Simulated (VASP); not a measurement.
Wanted: the native input for a VASP 6.6.1 run.

| Item | Value |
| --- | --- |
| Task | single point |
| Functional | PBE |
| Potentials or basis | VASP PAW PBE potentials, release 64 (F) |
| Cutoff | 520 eV |
| k mesh | 18 × 18 × 18 |
| Occupations | tetrahedron |
| Spin | no spin polarisation |
| Dipole correction | no |
| Further INCAR settings | ALGO = Normal; EDIFF = 1e-06; NBANDS = 10 |

The structure of F lies in POSCAR:

```
F
1.0
   -1.3608131478      1.3608131478      1.3608131478
    1.3608131478     -1.3608131478      1.3608131478
    1.3608131478      1.3608131478     -1.3608131478
F
1
Direct
    0.0000000000      0.0000000000      0.0000000000
```

These files were run (other wordings do the same):

INCAR

```
SYSTEM = F
PREC = Accurate
ENCUT = 520
EDIFF = 1E-6
ISMEAR = -5
SIGMA = 0.1
LREAL = .False.
LASPH = .True.
NELM = 60
ALGO = Normal
ISIF = 2
LWAVE = .False.
LCHARG = .False.
GGA = PE
NBANDS = 10
```

KPOINTS

```
regular mesh
0
Gamma
  18 18 18
  0 0 0
```

Potentials or basis: VASP PAW PBE potentials, release 64 (F).

The run is started by

```sh
$ cat potpaw_PBE.64/F/POTCAR > POTCAR
$ mpirun -np 1 vasp_std > vasp.out
```

It gave:

- Pressure: -1.0 GPa
- Band gap on the k mesh: zero (an odd number of electrons rules out a gap without spin polarisation)

Caveat: an odd number of electrons without spin polarisation forces a metal; a magnetic or distorted state may lie lower; tetrahedron occupations give inexact forces and stress in metals.

Run time: 31 s on 1 thread of Intel Xeon 8259CL, on a shared host, peak memory 0.14 GiB.
